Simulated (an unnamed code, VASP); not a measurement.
## Cu: VASP beside the unnamed code

File INCAR:

```
PREC = Accurate
ENCUT = 520
EDIFF = 1E-6
ISMEAR = 0
SIGMA = 0.15
LREAL = False
LASPH = True
NELM = 80
ALGO = Normal
ISIF = 2
LWAVE = False
LCHARG = False
GGA = CA
NBANDS = 12
```

File KPOINTS:

```
regular mesh
0
Gamma
  24 24 24
```

Contents of POSCAR:

```
Cu
1.0
   -1.3982662267      1.3982662267      1.3137109932
    1.3982662267     -1.3982662267      1.3137109932
    1.3982662267      1.3982662267     -1.3137109932
Cu
1
Direct
    0.0000000000      0.0000000000      0.0000000000
```

Input for the unnamed code:

```yaml
crystal:
  lattice:
    - [-1.3982662267, 1.3982662267, 1.3137109932]
    - [1.3982662267, -1.3982662267, 1.3137109932]
    - [1.3982662267, 1.3982662267, -1.3137109932]
  atoms:
    - { symbol: Cu, position: [0.0, 0.0, 0.0] }
basis:
  ecutwfc: 520.0
kpoints:
  mp_grid: { grid: [24, 24, 24] }
hamiltonian:
  xc: lda
  pseudopotentials: { kind: paw, paw: { folder: soft_1 } }
scf:
  occupations: { method: gaussian, width: 0.15 }
output:
  forces: true
  stress: true
  eigenvalues: true
```

Alike in both runs: task single point; functional LDA; k mesh 24 × 24 × 24; occupations gaussian, width 0.15 eV; no spin polarisation.

|  | VASP | unnamed code |
| --- | --- | --- |
| version | VASP 6.6.1 | unnamed code |
| potentials or method | VASP PAW LDA potentials, release 64 (Cu) | scalar-relativistic, plane waves, PAW |
| plane-wave cutoff (eV) | 520 | 520 |
| valence electrons in the cell | 11 | 19 |

```csv
,VASP,unnamed code,unnamed code less VASP
gap on the k mesh at the Fermi level (eV),none,none,-
pressure (GPa),14.4,13.4,-0.98
"traceless stress, the component that is largest in VASP (GPa)",0.36,0.32,-0.036
```

The unnamed code warns that its potentials were made for another functional, while VASP's fit it. LDA's correlation is that of Perdew and Zunger in VASP and of Perdew and Wang (1992) in the unnamed code. A gap of «none» marks a metal or a gap that the smearing closes. VASP's potentials hold 11 valence electrons a cell and the unnamed code's 19, so a difference there can come from the potentials and not from the codes.

How long it took:

- unnamed code: 4 s of wall time on 1 thread of an AMD EPYC 9R45 (Zen 5), started by `dft run input.yaml --threads 1 --pin off --max-ram 2048MiB --backend cpu --events-out ev --progress --plain --runs-dir out`.

Each time is that of a single run on a shared host, so it is rough. A run may also have computed things that aren't shown. The unnamed code was a development build.
